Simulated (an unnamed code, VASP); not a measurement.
Two plane-wave programs on La

```
La
1.0
     3.75000    0.00000    0.00000
    -1.87500    3.24760    0.00000
     0.00000    0.00000    6.07000
La
2
Direct
  0.33333 0.66667 0.25000
  0.66667 0.33333 0.75000
```

Alike in both runs: task electric field gradients; functional PBE; k mesh 11 × 11 × 6; occupations fermi-dirac, width 0.05 eV; no spin polarisation.

|  | VASP | unnamed code |
| --- | --- | --- |
| version | VASP 6.6.1 | unnamed code |
| potentials or method | VASP PAW PBE potentials, release 64 (La) | PAW with the unnamed code's default frozen-core files, scalar-relativistic |
| plane-wave cutoff (eV) | 520 | 420 |
| valence electrons in the cell | 22 | 22 |

|  | VASP | unnamed code | unnamed code less VASP |
| --- | --- | --- | --- |
| pressure (GPa) | 0.5 | 0.4 | -0.07 |
| traceless stress, the component that is largest in VASP (GPa) | -0.13 | -0.14 | -0.010 |
| size of Vzz on the site where it differs most (V/Å²) | 12.5 | 11.0 | -1.48 |

With one functional, cell and mesh, what is left measures potentials, basis and numerics.

Spin-orbit coupling is off throughout.

Run times:

|  | VASP | unnamed code |
| --- | --- | --- |
| wall time | not given | 16 s |
| run on | 1 core | 1 thread |
| processor | Intel Xeon Platinum 8375C (Ice Lake) | Arm Neoverse V1 |
| launch command | `mpirun -np 1 vasp_std > vasp.out` | `dft run input.yaml --threads 1 --pin off --max-ram 2048MiB --backend cpu --events-out ev --progress --plain --runs-dir out` |

Each run was timed once on a host shared with other jobs, which can slow it. A time includes anything else that the run computed. The unnamed code was a development build. These times show the scale of the cost.
